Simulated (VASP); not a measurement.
# La2IO2 (P1) in VASP: single point with RPBE

Aim: the single point of La2IO2 with RPBE.

Everything below comes from runs of VASP 6.6.1. Logs are shortened: lines on timing, memory, paths and dates and some standing lists are left out, and cuts for length are marked.

## (1) The cell of the first run

The typed cell holds 5 atoms: a = 4.290 Å, b = 4.287 Å, c = 9.450 Å, α = 89.77°, β = 89.92°, γ = 89.90°.

## (2) Single point, RPBE

POSCAR

```
La2IO2
1.0
    4.2902640000      0.0036290000      0.0029960000
    0.0036290000      4.2871070000      0.0085240000
    0.0065990000      0.0187710000      9.4504040000
La O I
2 2 1
Direct
    0.9947190000      0.5115890000      0.1424040000
    0.5102070000      0.9754410000      0.8762730000
    0.0098000000      0.9688050000      0.9944570000
    0.5011680000      0.4782770000      0.9991360000
    0.5194300000      0.0093630000      0.3205280000
```

INCAR.step1

```
SYSTEM = La2IO2
  PREC = Accurate
  ENCUT = 520
  EDIFF = 1E-6
  ISMEAR = -1
  SIGMA = 0.0942
  LREAL = .False.
  LASPH = .True.
  NELM = 200
  ALGO = Normal
  ISIF = 2
  LWAVE = .False.
  LCHARG = .True.
  LMAXMIX = 6
  GGA = RP
  NBANDS = 28
  GGA_COMPAT = .False.
  NEDOS = 2001
  LORBIT = 11
```

KPOINTS.step1

```
Automatic mesh
0
Gamma
  4 4 2
  0.5 0 0.5
```

INCAR.step2

```
SYSTEM = La2IO2
  PREC = Accurate
  ENCUT = 520
  EDIFF = 1E-6
  ISMEAR = -5
  SIGMA = 0.0942
  LREAL = .False.
  LASPH = .True.
  NELM = 200
  ALGO = Normal
  ISIF = 2
  LWAVE = .False.
  LCHARG = .False.
  LMAXMIX = 6
  GGA = RP
  LORBIT = 10
  NEDOS = 1001
  ICHARG = 11
  GGA_COMPAT = .False.
```

KPOINTS.step2

```
regular mesh
0
Gamma
  6 6 3
  0 0 0
```

Potentials or basis: VASP PAW PBE potentials, release 64 (La, O, I).

Run with:

```bash
$ cat potpaw_PBE.64/La/POTCAR potpaw_PBE.64/O/POTCAR potpaw_PBE.64/I/POTCAR > POTCAR
$ cp INCAR.step1 INCAR
$ cp KPOINTS.step1 KPOINTS
$ mpirun -np 1 vasp_std > vasp.out
$ cp INCAR.step2 INCAR
$ cp KPOINTS.step2 KPOINTS
$ mpirun -np 1 vasp_std > vasp.out
```

OUTCAR:

```text
SYSTEM = La2IO2
   PREC = Accurate
   ENCUT = 520
   EDIFF = 1E-6
   ISMEAR = -5
   LREAL = .False.
   LASPH = .True.
   NELM = 200
   ISIF = 2
   GGA = RP
   LORBIT = 10
   ICHARG = 11

 ion  position               nearest neighbor table
   1  0.995  0.512  0.142-   3 2.40   4 2.52   4 2.56   3 2.72   5 3.40   5 3.41   5 3.54   5 3.54

   2  0.510  0.975  0.876-   3 2.42   3 2.42   4 2.42   4 2.45
   3  0.010  0.969  0.994-   1 2.40   2 2.42   2 2.42   1 2.72
   4  0.501  0.478  0.999-   2 2.42   2 2.45   1 2.52   1 2.56
   5  0.519  0.009  0.321-   1 3.40   1 3.41   1 3.54   1 3.54

  LATTYP: Found a triclinic cell.
 ALAT       =     4.2871170100
 B/A-ratio  =     2.9705605781
 C/A-ratio  =     1.0007346594
 COS(alpha) =     0.0001027259
 COS(beta)  =     0.0016937438
 COS(gamma) =     0.6703237561

  Lattice vectors:

 A1 = (  -0.0036290000,  -4.2871070000,  -0.0085240000)
 A2 = (  -0.0006590000,  -8.5554430000,   9.4333560000)
 A3 = (  -4.2902640000,  -0.0036290000,  -0.0029960000)

Analysis of symmetry for initial positions (statically):
=====================================================================
 Subroutine PRICEL returns:
 Original cell was already a primitive cell.

 Routine SETGRP: Setting up the symmetry group for a
 triclinic supercell.

 Subroutine GETGRP returns: Found  1 space group operations
 (whereof  1 operations were pure point group operations)
 out of a pool of  2 trial point group operations.

The static configuration has the point symmetry C_1 .

Analysis of symmetry for dynamics (positions and initial velocities):
=====================================================================
 Subroutine PRICEL returns:
 Original cell was already a primitive cell.

 Routine SETGRP: Setting up the symmetry group for a
 triclinic supercell.

 Subroutine GETGRP returns: Found  1 space group operations
 (whereof  1 operations were pure point group operations)
 out of a pool of  2 trial point group operations.

The dynamic configuration has the point symmetry C_1 .

 Subroutine INISYM returns: Found  1 space group operations
 (whereof  1 operations are pure point group operations),
 and found     1 'primitive' translations

----------------------------------------------------------------------------------------

                                     Primitive cell

  volume of cell :     173.8187

  direct lattice vectors                    reciprocal lattice vectors
     4.290264000  0.003629000  0.002996000     0.233086169 -0.000196983 -0.000162367
     0.003629000  4.287107000  0.008524000    -0.000196983  0.233258620 -0.000463176
     0.006599000  0.018771000  9.450404000    -0.000073716 -0.000210330  0.105816051

  length of vectors
     4.290266581  4.287117010  9.450424946     0.233086309  0.233259163  0.105816286

  position of ions in fractional coordinates (direct lattice)
     0.994719000  0.511589000  0.142404000
     0.510207000  0.975441000  0.876273000
     0.009800000  0.968805000  0.994457000
     0.501168000  0.478277000  0.999136000
     0.519430000  0.009363000  0.320528000

  ion indices of the primitive-cell ions
   primitive index   ion index
                 1           1
                 2           2
                 3           3
                 4           4
                 5           5

----------------------------------------------------------------------------------------

 KPOINTS: regular mesh

Automatic generation of k-mesh.
 Grid dimensions read from file:
 generate k-points for:    6    6    3

 Generating k-lattice:

  Cartesian coordinates                     Fractional coordinates (reciprocal lattice)
     0.038847695 -0.000032830 -0.000027061     0.166666667  0.000000000  0.000000000
    -0.000032830  0.038876437 -0.000077196     0.000000000  0.166666667  0.000000000
    -0.000024572 -0.000070110  0.035272017    -0.000000000  0.000000000  0.333333333

  Length of vectors
     0.038847718  0.038876527  0.035272095

  Shift w.r.t. Gamma in fractional coordinates (k-lattice)
     0.000000000  0.000000000  0.000000000

 TETIRR: Found    324 inequivalent tetrahedra from      648

 Subroutine IBZKPT returns following result:
 ===========================================

 Found     56 irreducible k-points:

 Following reciprocal coordinates:
            Coordinates               Weight
  0.000000  0.000000  0.000000      1.000000
  0.166667 -0.000000 -0.000000      2.000000
  0.333333 -0.000000 -0.000000      2.000000
  0.500000 -0.000000  0.000000      1.000000
 -0.000000  0.166667  0.000000      2.000000
  0.166667  0.166667  0.000000      2.000000
[... 16 lines left out ...]
  0.333333  0.000000  0.333333      2.000000
  0.500000 -0.000000  0.333333      2.000000
 [... further k-points ...]
   k-points           NKPTS =     56   k-points in BZ     NKDIM =     56   number of bands    NBANDS=     24
   number of dos      NEDOS =   1001   number of ions     NIONS =      5
   total plane-waves  NPLWV =  71680
   dimension x,y,z NGX =    32 NGY =   32 NGZ =   70
   dimension x,y,z NGXF=    64 NGYF=   64 NGZF=  140
   ions per type =               2   2   1
   NGX,Y,Z   is equivalent  to a cutoff of  12.40, 12.41, 12.31 a.u.
   NGXF,Y,Z  is equivalent  to a cutoff of  24.80, 24.82, 24.63 a.u.
 SYSTEM =  La2IO2
   PREC   = accura    normal or accurate (medium, high low for compatibility)
   ISTART =      0    job   : 0-new  1-cont  2-samecut
   ICHARG =     11    charge: 1-file 2-atom 10-const
   ISPIN  =      1    spin polarized calculation?
   LNONCOLLINEAR =      F non collinear calculations
   LSORBIT =      F    spin-orbit coupling
   LASPH  =      T    aspherical Exc in radial PAW
   ENCUT  =  520.0 eV  38.22 Ry    6.18 a.u.   7.98  7.97 17.57*2*pi/ulx,y,z
   NELM   =    200;   NELMIN=  2; NELMDL=  0     # of ELM steps
   EDIFF  = 0.1E-05   stopping-criterion for ELM
   LREAL  =      F    real-space projection
   EDIFFG = 0.1E-04   stopping-criterion for IOM
   NSW    =      0    number of steps for IOM
   IBRION =     -1    ionic relax: 0-MD 1-quasi-New 2-CG
   NFREE  =      0    steps in history (QN), initial steepest desc. (CG)
   ISIF   =      2    stress and relaxation
   ISYM   =      2    0-nonsym 1-usesym 2-fastsym
   POTIM  = 0.5000    time-step for ionic-motion
   TEBEG  =    0.0;   TEEND  =   0.0 temperature during run
   PSTRESS=    0.0 pullay stress
   NELECT =      41.0000    total number of electrons
   NUPDOWN=      -1.0000    fix difference up-down
   EMIN   =  10.00;   EMAX   =-10.00  energy-range for DOS
   EFERMI =   0.00;   METHOD = LEGACY
   ISMEAR =    -5;   SIGMA  =   0.09  broadening in eV -4-tet -1-fermi 0-gaus
   EFERMI_NEDOS =   21; number of points for ismear=-14 and -15
   IALGO  =     38    algorithm
   IMIX   =      4    mixing-type and parameters
     AMIX     =   0.40;   BMIX     =  1.00
     AMIX_MAG =   1.60;   BMIX_MAG =  1.00
  volume/ion in A,a.u.               =      34.76       234.60
  Fermi-wavevector in a.u.,A,eV,Ry     =   1.011511  1.911479 13.920863  1.023155
  Thomas-Fermi vector in A             =   2.144565
   LORBIT       =     10    0 simple, 1 ext, 2 COOP (PROOUT), +10 PAW based schemes
   GGA     = RP    functional components
   LHFCALC =     F    Hartree Fock is set to
   AEXX    =    0.0000 exact exchange contribution
   IVDW    =     0    specifies the selected vdW correction
   LEPSILON=     F    determine dielectric tensor
   LRPA    =     F    only Hartree local field effects (RPA)
 non-spin polarized calculation
 Fermi weights with tetrahedron method with Bloechl corrections
  energy-cutoff  :      520.00
  volume of cell :      173.82
 maximum number of plane-waves:      4714

 number of electron      40.9999995 magnetization

 Free energy of the ion-electron system (eV)
  ---------------------------------------------------
  ext. energy  EPLUGINS =         0.00000000
  ---------------------------------------------------
  free energy    TOTEN  =       -32.74707919 eV

  energy without entropy =      -32.74707919  energy(sigma->0) =      -32.74707919

 E-fermi :   5.1877     XC(G=0):  -7.5084

 val. band max:        5.1805990015   @ k =  -0.0000   0.5000  -0.0000
 cond. band min:       5.0859693231   @ k =   0.0000   0.0000   0.0000
 fundamental gap:     -0.0946296785
 Fermi energy:         5.1876845954

 k-point     1 :       0.0000    0.0000    0.0000
  band No.  band energies     occupation
      1     -29.0413      2.00000
      2     -28.7182      2.00000
      3     -15.1707      2.00000
      4     -14.0687      2.00000
      5     -12.7537      2.00000
      6     -12.6753      2.00000
[... 16 lines left out ...]
     23       5.8231      0.00000
     24       5.9031      0.00000

 k-point     2 :       0.1667   -0.0000   -0.0000
  band No.  band energies     occupation
      1     -29.0340      2.00000
      2     -28.7144      2.00000
      3     -15.2145      2.00000
      4     -14.3785      2.00000
      5     -12.7722      2.00000
      6     -12.6325      2.00000
[... 16 lines left out ...]
     23       5.8055      0.00000
     24       5.8359      0.00000
[... 565 lines left out ...]
     23       5.6785      0.00000
     24       5.8566      0.00000

 k-point    24 :       0.5000   -0.0000    0.3333
  band No.  band energies     occupation
      1     -29.0117      2.00000
      2     -28.7031      2.00000
      3     -15.3513      2.00000
      4     -14.9988      2.00000
      5     -12.6908      2.00000
      6     -12.6316      2.00000
[... 16 lines left out ...]
     23       5.6179      0.00000
     24       5.8984      0.00000

 [... further k-points ...]

------------------------ aborting loop because EDIFF is reached ----------------------------------------

  FORCE on cell =-STRESS in cart. coord.  units (eV):
  Direction    XX          YY          ZZ          XY          YZ          ZX
  --------------------------------------------------------------------------------------
  -------------------------------------------------------------------------------------
  Total       -4.3682703     -3.9697201     -4.8578504     -0.1259344     -0.7147578      0.0318920
  in kB      -40.2646199    -36.5909753    -44.7773344     -1.1608032     -6.5882946      0.2939652
  external PRESSURE =     -40.5443099 kB  Pullay stress =       0.0000000 kB

 VOLUME and BASIS-vectors are now :
 -----------------------------------------------------------------------------
  energy-cutoff  :      520.00
  volume of cell :      173.82
      direct lattice vectors                 reciprocal lattice vectors
     4.290264000  0.003629000  0.002996000     0.233086169 -0.000196983 -0.000162367
     0.003629000  4.287107000  0.008524000    -0.000196983  0.233258620 -0.000463176
     0.006599000  0.018771000  9.450404000    -0.000073716 -0.000210330  0.105816051

 POSITION                                       TOTAL-FORCE (eV/Angst)
 -----------------------------------------------------------------------------------
      4.27040      2.19952      1.35312         0.259771     -0.261961     -1.812674
      2.19825      4.20012      8.29098        -0.113418      0.104972      0.950468
      0.05212      4.17207      9.40631        -0.186597      0.040449      0.210045
      2.15847      2.07100      9.44782         0.187951      0.198234      0.173187
      2.23064      0.04804      3.03076        -0.147706     -0.081694      0.478973
 -----------------------------------------------------------------------------------
    total drift:                               -0.001164      0.004039     -0.119651

  FREE ENERGIE OF THE ION-ELECTRON SYSTEM (eV)
  ---------------------------------------------------
  free  energy   TOTEN  =       -32.7470791947 eV

  energy  without entropy=      -32.7470791947  energy(sigma->0) =      -32.74707919

 total charge

# of ion       s       p       d       f       tot
--------------------------------------------------
    1        1.999   5.679   0.524   0.197   8.399
    2        2.018   5.675   0.565   0.229   8.487
    3        1.571   3.421   0.000   0.000   4.991
    4        1.569   3.415   0.000   0.000   4.984
    5        1.502   2.843   0.009   0.000   4.354
--------------------------------------------------
tot          8.658  21.032   1.098   0.426  31.215
```

Run time: 6.1 min. Hardware: 1 thread of Intel Xeon 8481C, shared host; peak memory 0.43 GiB.

What came out:

- Valence electrons inside the program's atomic spheres: La 8.40, 8.49; O 4.99, 4.98; I 4.35

Levels at points of the mesh, in eV from the Fermi level:
| k point | band 16 | band 17 | band 18 | band 19 | band 20 | band 21 | band 22 | band 23 | band 24 |
| --- | --- | --- | --- | --- | --- | --- | --- | --- | --- |
| (0.00, 0.00, 0.00) | -4.51 | -4.50 | -4.30 | -3.82 | -3.80 | -0.80 | -0.10 | 0.64 | 0.72 |
| (0.50, 0.00, 0.00) | -4.98 | -4.63 | -4.37 | -4.31 | -4.04 | 0.00 | 0.35 | 0.45 | 0.65 |
| (0.00, 0.50, 0.00) | -5.01 | -4.59 | -4.44 | -4.20 | -4.07 | -0.01 | 0.36 | 0.47 | 0.66 |
| (0.50, 0.50, 0.00) | -4.73 | -4.38 | -4.29 | -4.14 | -4.08 | 0.26 | 0.64 | 0.64 | 0.73 |

Caveat: the k points lie up to 0.37 Å⁻¹ apart; the PAW data sets were made with another functional, which shifts forces and pressure a little; spin-orbit coupling is left out, which moves the levels of the heavy elements; an odd number of electrons without spin polarisation forces a metal; a magnetic or distorted state may lie lower.
